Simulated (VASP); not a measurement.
# Zn26S27 (a cell with a defect) in VASP: single point with PBE

Aim: the single point of Zn26S27 (a cell with a defect) with PBE.

Program: VASP 6.6.1. These are calculated values, not measurements. Logs are shortened: lines on timing, memory, paths and dates and some standing lists are left out, and cuts for length are marked.

### 1 The cell of the first run

The cell holds a defect, 53 atoms: a = 11.548 Å, b = 11.548 Å, c = 11.548 Å, α = 60.00°, β = 60.00°, γ = 60.00°.

### 2 Single point, PBE

File INCAR:

```
  PREC = Accurate
  ENCUT = 400
  EDIFF = 1E-6
  ISMEAR = -1
  SIGMA = 0.01
  LREAL = Auto
  LASPH = T
  NELM = 120
  ALGO = Normal
  ISIF = 2
  LWAVE = F
  LCHARG = T
  GGA = PE
  LELF = T
  LVHAR = T
  NELECT = 476.0
  NBANDS = 269
  GGA_COMPAT = F
```

File KPOINTS:

```
Automatic mesh
0
Gamma
  1 1 1
  0.25 0.25 0.25
```

File POSCAR:

```
Zn26S27
1.0
    0.0000000000      8.1654911300      8.1654911300
    8.1654911300      0.0000000000      8.1654911300
    8.1654911300      8.1654911300      0.0000000000
Zn S
26 27
Direct
   -0.0016231724      0.0013689317     -0.0016654234
   -0.0019030699      0.0016115993      0.3345196825
   -0.0016289896      0.0093965567      0.6620206199
    0.0000736024      0.3318840174     -0.0001901906
   -0.0017464963      0.3291650137      0.3423612806
   -0.0015974544      0.3287958994      0.6617003085
    0.0001227115      0.6669290203     -0.0001172005
   -0.0017197373      0.6652857022      0.3342331106
   -0.0002027435      0.6669192843      0.6647777107
    0.3343840507      0.0016552587     -0.0015936580
    0.3340773943      0.0010707256      0.3337829846
    0.3342514806      0.0014417381      0.6637507057
    0.3430446443      0.3290524669     -0.0017538443
    0.3342797091      0.3310047071      0.3342640334
    0.3445822738      0.3293828206      0.6624695825
    0.3343179187      0.6654368872     -0.0017589879
    0.3340705974      0.6656354668      0.3346643155
    0.3427375593      0.6651184128      0.6622234246
    0.6623651185      0.0096948853     -0.0018783316
    0.6637027600      0.0013566851      0.3344102586
    0.6621737032      0.0115260060      0.6625905795
    0.6621203690      0.3289318373     -0.0016232949
    0.6622701457      0.3293684308      0.3447705662
    0.6645896632      0.6670336068      0.0001645951
    0.6621680085      0.6652556366      0.3425293048
    0.6619794099      0.6652039557      0.6619824716
    0.2498863776      0.2509649410      0.2495860895
    0.2502654118      0.2513085823      0.5840917495
    0.2501471703      0.2513566505      0.9164278524
    0.2499924337      0.5836741384      0.2499789624
    0.2499063397      0.5834637408      0.5842717755
    0.2502245079      0.5829915095      0.9160437359
    0.2499438757      0.9174394266      0.2501498645
    0.2499005838      0.9167057904      0.5837040203
    0.2501823794      0.9171873291      0.9164162793
    0.5842208906      0.2512759450      0.2501659077
    0.5869299744      0.2538167597      0.5870755872
    0.5849407493      0.2516538769      0.9111492967
    0.5838574097      0.5834731095      0.2501630909
    0.5846580964      0.5783002424      0.5844988898
    0.5840073701      0.5829001494      0.9158535452
    0.5840049207      0.9168146632      0.2496127872
    0.5841964585      0.9171111548      0.5841838444
    0.5841039350      0.9171123183      0.9165045165
    0.9162712788      0.2512793128      0.2498436368
    0.9117108673      0.2513572016      0.5842988406
    0.9161336264      0.2510161321      0.9155966103
    0.9160291624      0.5830395164      0.2498883371
    0.9159343120      0.5827487195      0.5837918901
    0.9163574341      0.5836085575      0.9163889080
    0.9165235600      0.9170303269      0.2499853306
    0.9162462344      0.9170030781      0.5841300204
    0.9162778308      0.9170214480      0.9159065120
```

Potentials or basis: VASP PAW PBE potentials, release 64 (Zn, S).

Command:

```bash
$ cat potpaw_PBE.64/Zn/POTCAR potpaw_PBE.64/S/POTCAR > POTCAR
$ mpirun -np 1 vasp_std > vasp.out
```

OUTCAR:

```text
PREC = Accurate
   ENCUT = 400
   EDIFF = 1E-6
   ISMEAR = -1
   LREAL = Auto
   LASPH = T
   NELM = 120
   ISIF = 2
   GGA = PE
   NELECT = 476.0

 ion  position               nearest neighbor table
   1  0.998  0.001  0.998-  53 2.35  47 2.35  51 2.37  35 2.37
   2  0.998  0.002  0.335-  52 2.35  45 2.35  51 2.36  33 2.37
   3  0.998  0.009  0.662-  46 2.28  34 2.37  52 2.38  53 2.40
   4  0.000  0.332  1.000-  47 2.35  45 2.36  29 2.36  50 2.37
   5  0.998  0.329  0.342-  46 2.28  27 2.37  45 2.38  48 2.40
   6  0.998  0.329  0.662-  46 2.28  28 2.38  47 2.40  49 2.40
[... 28 lines left out ...]
  35  0.250  0.917  0.916-  10 2.36  16 2.37   1 2.37  12 2.38
  36  0.584  0.251  0.250-  20 2.36  14 2.36  23 2.37  22 2.38
  37  0.587  0.254  0.587-  21 2.29  23 2.29  15 2.29
  38  0.585  0.252  0.911-  22 2.28  13 2.28  19 2.28
  39  0.584  0.583  0.250-  17 2.36  24 2.36  25 2.38  23 2.40
  40  0.585  0.578  0.584-  26 2.28  18 2.28  25 2.28
  41  0.584  0.583  0.916-  24 2.35  16 2.35  26 2.40  22 2.40
  42  0.584  0.917  0.250-  20 2.35  11 2.36  19 2.37  25 2.37
  43  0.584  0.917  0.584-  20 2.36  12 2.36  21 2.37  26 2.38
  44  0.584  0.917  0.917-  10 2.35  24 2.36  19 2.38  21 2.40
  45  0.916  0.251  0.250-   2 2.35   4 2.36   5 2.38  23 2.40
  46  0.912  0.251  0.584-   6 2.28   5 2.28   3 2.28
  47  0.916  0.251  0.916-   4 2.35   1 2.35   6 2.40  22 2.40
  48  0.916  0.583  0.250-   8 2.35   7 2.36  25 2.39   5 2.40
  49  0.916  0.583  0.584-   9 2.35   8 2.35  26 2.40   6 2.40
  50  0.916  0.584  0.916-   7 2.36   9 2.37   4 2.37  24 2.37
  51  0.917  0.917  0.250-   2 2.36   1 2.37   8 2.37  20 2.38
  52  0.916  0.917  0.584-   2 2.35   9 2.36   3 2.38  21 2.40
  53  0.916  0.917  0.916-   1 2.35   7 2.36   3 2.40  19 2.40

  LATTYP: Found a face centered cubic cell.
 ALAT       =    16.3309822600

  Lattice vectors:

 A1 = (   0.0000000000,   8.1654911300,   8.1654911300)
 A2 = (   8.1654911300,   0.0000000000,   8.1654911300)
 A3 = (   8.1654911300,   8.1654911300,   0.0000000000)

Analysis of symmetry for initial positions (statically):
=====================================================================
 Subroutine PRICEL returns:
 Original cell was already a primitive cell.

 Routine SETGRP: Setting up the symmetry group for a
 face centered cubic supercell.

 Subroutine GETGRP returns: Found  1 space group operations
 (whereof  1 operations were pure point group operations)
 out of a pool of 48 trial point group operations.

The static configuration has the point symmetry C_1 .

Analysis of symmetry for dynamics (positions and initial velocities):
=====================================================================
 Subroutine PRICEL returns:
 Original cell was already a primitive cell.

 Routine SETGRP: Setting up the symmetry group for a
 face centered cubic supercell.

 Subroutine GETGRP returns: Found  1 space group operations
 (whereof  1 operations were pure point group operations)
 out of a pool of 48 trial point group operations.

The dynamic configuration has the point symmetry C_1 .

 Subroutine INISYM returns: Found  1 space group operations
 (whereof  1 operations are pure point group operations),
 and found     1 'primitive' translations

----------------------------------------------------------------------------------------

                                     Primitive cell

  volume of cell :    1088.8722

  direct lattice vectors                    reciprocal lattice vectors
     0.000000000  8.165491130  8.165491130    -0.061233304  0.061233304  0.061233304
     8.165491130  0.000000000  8.165491130     0.061233304 -0.061233304  0.061233304
     8.165491130  8.165491130  0.000000000     0.061233304  0.061233304 -0.061233304

  length of vectors
    11.547748299 11.547748299 11.547748299     0.106059194  0.106059194  0.106059194

  position of ions in fractional coordinates (direct lattice)
     0.998376828  0.001368932  0.998334577
     0.998096930  0.001611599  0.334519683
     0.998371010  0.009396557  0.662020620
     0.000073602  0.331884017  0.999809809
     0.998253504  0.329165014  0.342361281
     0.998402546  0.328795899  0.661700309
[... 45 lines left out ...]
     0.916246234  0.917003078  0.584130020
     0.916277831  0.917021448  0.915906512

  ion indices of the primitive-cell ions
   primitive index   ion index
                 1           1
                 2           2
                 3           3
                 4           4
                 5           5
                 6           6
[... 45 lines left out ...]
                52          52
                53          53

----------------------------------------------------------------------------------------

 KPOINTS: Automatic mesh

Automatic generation of k-mesh.
 Grid dimensions read from file:
 generate k-points for:    1    1    1

 Generating k-lattice:

  Cartesian coordinates                     Fractional coordinates (reciprocal lattice)
    -0.061233304  0.061233304  0.061233304     1.000000000  0.000000000  0.000000000
     0.061233304 -0.061233304  0.061233304     0.000000000  1.000000000  0.000000000
     0.061233304  0.061233304 -0.061233304     0.000000000  0.000000000  1.000000000

  Length of vectors
     0.106059194  0.106059194  0.106059194

  Shift w.r.t. Gamma in fractional coordinates (k-lattice)
     0.250000000  0.250000000  0.250000000

 Subroutine IBZKPT returns following result:
 ===========================================

 Found      4 irreducible k-points:

 Following reciprocal coordinates:
            Coordinates               Weight
  0.250000  0.250000  0.250000      2.000000
  0.250000  0.000000  0.000000      2.000000
  0.000000  0.000000 -0.250000      2.000000
  0.000000  0.250000  0.000000      2.000000
   k-points           NKPTS =      4   k-points in BZ     NKDIM =      4   number of bands    NBANDS=    269
   number of dos      NEDOS =    301   number of ions     NIONS =     53
   total plane-waves  NPLWV = 512000
   dimension x,y,z NGX =    80 NGY =   80 NGZ =   80
   dimension x,y,z NGXF=   160 NGYF=  160 NGZF=  160
   ions per type =              26  27
   NGX,Y,Z   is equivalent  to a cutoff of  11.52, 11.52, 11.52 a.u.
   NGXF,Y,Z  is equivalent  to a cutoff of  23.03, 23.03, 23.03 a.u.
 SYSTEM =  unknown system
   PREC   = accura    normal or accurate (medium, high low for compatibility)
   ISTART =      0    job   : 0-new  1-cont  2-samecut
   ICHARG =      2    charge: 1-file 2-atom 10-const
   ISPIN  =      1    spin polarized calculation?
   LNONCOLLINEAR =      F non collinear calculations
   LSORBIT =      F    spin-orbit coupling
   LASPH  =      T    aspherical Exc in radial PAW
   ENCUT  =  400.0 eV  29.40 Ry    5.42 a.u.  18.83 18.83 18.83*2*pi/ulx,y,z
   NELM   =    120;   NELMIN=  2; NELMDL= -5     # of ELM steps
   EDIFF  = 0.1E-05   stopping-criterion for ELM
   LREAL  =      T    real-space projection
   EDIFFG = 0.1E-04   stopping-criterion for IOM
   NSW    =      0    number of steps for IOM
   IBRION =     -1    ionic relax: 0-MD 1-quasi-New 2-CG
   NFREE  =      0    steps in history (QN), initial steepest desc. (CG)
   ISIF   =      2    stress and relaxation
   ISYM   =      2    0-nonsym 1-usesym 2-fastsym
   POTIM  = 0.5000    time-step for ionic-motion
   TEBEG  =    0.0;   TEEND  =   0.0 temperature during run
   PSTRESS=    0.0 pullay stress
   NELECT =     476.0000    total number of electrons
   NUPDOWN=      -1.0000    fix difference up-down
   EMIN   =  10.00;   EMAX   =-10.00  energy-range for DOS
   EFERMI =   0.00;   METHOD = LEGACY
   ISMEAR =    -1;   SIGMA  =   0.01  broadening in eV -4-tet -1-fermi 0-gaus
   EFERMI_NEDOS =   21; number of points for ismear=-14 and -15
   IALGO  =     38    algorithm
   IMIX   =      4    mixing-type and parameters
     AMIX     =   0.40;   BMIX     =  1.00
     AMIX_MAG =   1.60;   BMIX_MAG =  1.00
  volume/ion in A,a.u.               =      20.54       138.64
  Fermi-wavevector in a.u.,A,eV,Ry     =   1.242467  2.347922 21.003641  1.543724
  Thomas-Fermi vector in A             =   2.376820
   LORBIT       =      0    0 simple, 1 ext, 2 COOP (PROOUT), +10 PAW based schemes
   GGA     = PE    functional components
   LHFCALC =     F    Hartree Fock is set to
   AEXX    =    0.0000 exact exchange contribution
   IVDW    =     0    specifies the selected vdW correction
   LEPSILON=     F    determine dielectric tensor
   LRPA    =     F    only Hartree local field effects (RPA)
 non-spin polarized calculation
  energy-cutoff  :      400.00
  volume of cell :     1088.87
 maximum number of plane-waves:     19789
 NGX is ok and might be reduce to    80
   NGX = 37   NGY = 37   NGZ = 37

 number of electron     476.0000039 magnetization

 Free energy of the ion-electron system (eV)
  ---------------------------------------------------
  ext. energy  EPLUGINS =         0.00000000
  ---------------------------------------------------
  free energy    TOTEN  =      -173.46586854 eV

  energy without entropy =     -173.46586854  energy(sigma->0) =     -173.46586854

 E-fermi :   2.3020     XC(G=0):  -9.4593

 val. band max:        2.0403054034   @ k =   0.0000   0.0000  -0.2500
 cond. band min:       4.3235348290   @ k =   0.2500   0.0000   0.0000
 fundamental gap:      2.2832294256
 Fermi energy:         2.3020384876

 k-point     1 :       0.2500    0.2500    0.2500
  band No.  band energies     occupation
      1     -11.1040      2.00000
      2     -10.7531      2.00000
      3     -10.5951      2.00000
      4     -10.5811      2.00000
      5     -10.5808      2.00000
      6     -10.4661      2.00000
[... 242 lines left out ...]
    249       5.7127      0.00000
    250       5.7828      0.00000

 k-point     2 :       0.2500    0.0000    0.0000
  band No.  band energies     occupation
      1     -11.1041      2.00000
      2     -10.7547      2.00000
      3     -10.5952      2.00000
      4     -10.5810      2.00000
      5     -10.5796      2.00000
      6     -10.4648      2.00000
[... 242 lines left out ...]
    249       5.7150      0.00000
    250       5.7765      0.00000

 k-point     3 :       0.0000    0.0000   -0.2500
  band No.  band energies     occupation
      1     -11.1041      2.00000
      2     -10.7546      2.00000
      3     -10.5954      2.00000
      4     -10.5811      2.00000
      5     -10.5794      2.00000
      6     -10.4649      2.00000
[... 242 lines left out ...]
    249       5.7151      0.00000
    250       5.7765      0.00000

 k-point     4 :       0.0000    0.2500    0.0000
  band No.  band energies     occupation
      1     -11.1041      2.00000
      2     -10.7549      2.00000
      3     -10.5955      2.00000
      4     -10.5811      2.00000
      5     -10.5795      2.00000
      6     -10.4643      2.00000
[... 242 lines left out ...]
    249       5.7153      0.00000
    250       5.7764      0.00000
 [bands above 250 left out]

------------------------ aborting loop because EDIFF is reached ----------------------------------------

  FORCE on cell =-STRESS in cart. coord.  units (eV):
  Direction    XX          YY          ZZ          XY          YZ          ZX
  --------------------------------------------------------------------------------------
  -------------------------------------------------------------------------------------
  Total       16.7870072     16.7892765     16.7812646      0.4239172      0.3567108      0.3845181
  in kB       24.7005674     24.7039065     24.6921177      0.6237559      0.5248678      0.5657837
  external PRESSURE =      24.6988639 kB  Pullay stress =       0.0000000 kB

 VOLUME and BASIS-vectors are now :
 -----------------------------------------------------------------------------
  energy-cutoff  :      400.00
  volume of cell :     1088.87
      direct lattice vectors                 reciprocal lattice vectors
     0.000000000  8.165491130  8.165491130    -0.061233304  0.061233304  0.061233304
     8.165491130  0.000000000  8.165491130     0.061233304 -0.061233304  0.061233304
     8.165491130  8.165491130  0.000000000     0.061233304  0.061233304 -0.061233304

 POSITION                                       TOTAL-FORCE (eV/Angst)
 -----------------------------------------------------------------------------------
      8.16307     16.30413      8.16342         0.013408      0.024108      0.020428
      2.74468     10.88147      8.16311         0.012951      0.027447      0.027010
      5.48245     13.55791      8.22892         0.020503      0.030922      0.027024
     10.87393      8.16454      2.71060         0.026238      0.021094      0.028291
      5.48334     10.94678     10.83902         0.018873      0.024532      0.032507
      8.08789     13.55556     10.83723         0.019652      0.025208      0.026587
[... 45 lines left out ...]
     12.25749     12.25131     14.96938        -0.013118     -0.029518     -0.031249
     14.96676     14.96068     14.96979        -0.018171     -0.028376     -0.021160
 -----------------------------------------------------------------------------------
    total drift:                               -0.002889      0.020808     -0.007054

  FREE ENERGIE OF THE ION-ELECTRON SYSTEM (eV)
  ---------------------------------------------------
  free  energy   TOTEN  =      -173.4658685375 eV

  energy  without entropy=     -173.4658685375  energy(sigma->0) =     -173.46586854
```

It took 29 min on 1 thread of Intel Xeon 6975P-C (Granite Rapids), shared host; peak memory 1.2 GiB.

What came out:

```yaml
Free_energy: -173.4659 eV
Largest_force: 0.068 eV/Å
```

Forces in eV/Å, atoms in the order of the input:
```
Zn   0.013  0.024  0.020
Zn   0.013  0.027  0.027
Zn   0.021  0.031  0.027
Zn   0.026  0.021  0.028
Zn   0.019  0.025  0.033
Zn   0.020  0.025  0.027
Zn   0.025  0.024  0.028
Zn   0.016  0.018  0.025
Zn   0.023  0.026  0.027
Zn   0.024  0.027  0.020
Zn   0.024  0.026  0.021
Zn   0.014  0.020  0.014
Zn   0.031  0.016  0.022
Zn   0.017  0.015  0.023
Zn   0.019  0.022  0.026
Zn   0.024  0.023  0.021
Zn   0.020  0.020  0.029
Zn   0.030  0.016  0.025
Zn   0.023  0.029  0.020
Zn   0.011  0.021  0.025
Zn   0.019  0.018  0.026
Zn   0.018  0.018  0.016
Zn   0.023  0.020  0.021
Zn   0.020  0.025  0.027
Zn   0.024  0.018  0.027
Zn   0.016  0.013  0.019
S   -0.011 -0.027 -0.020
S   -0.018 -0.031 -0.034
S   -0.036 -0.033 -0.020
S   -0.023 -0.019 -0.024
S   -0.033 -0.015 -0.033
S   -0.026 -0.024 -0.022
S   -0.027 -0.022 -0.027
S   -0.014 -0.015 -0.028
S   -0.023 -0.027 -0.025
S   -0.031 -0.030 -0.022
S   -0.031 -0.037 -0.030
S   -0.022 -0.021  0.052
S   -0.030 -0.011 -0.030
S   -0.023  0.055 -0.020
S   -0.030 -0.020 -0.021
S   -0.028 -0.019 -0.021
S   -0.026 -0.016 -0.032
S   -0.031 -0.031 -0.016
S   -0.011 -0.027 -0.032
S    0.055 -0.029 -0.027
S   -0.015 -0.032 -0.026
S   -0.018 -0.016 -0.027
S   -0.015 -0.019 -0.033
S   -0.024 -0.021 -0.028
S   -0.014 -0.026 -0.026
S   -0.013 -0.030 -0.031
S   -0.018 -0.028 -0.021
```

Caveat: the cell carries a net charge on a neutralising background, which shifts energy and pressure; the cell is charged against a uniform background, so pressure and absolute levels hang on convention.
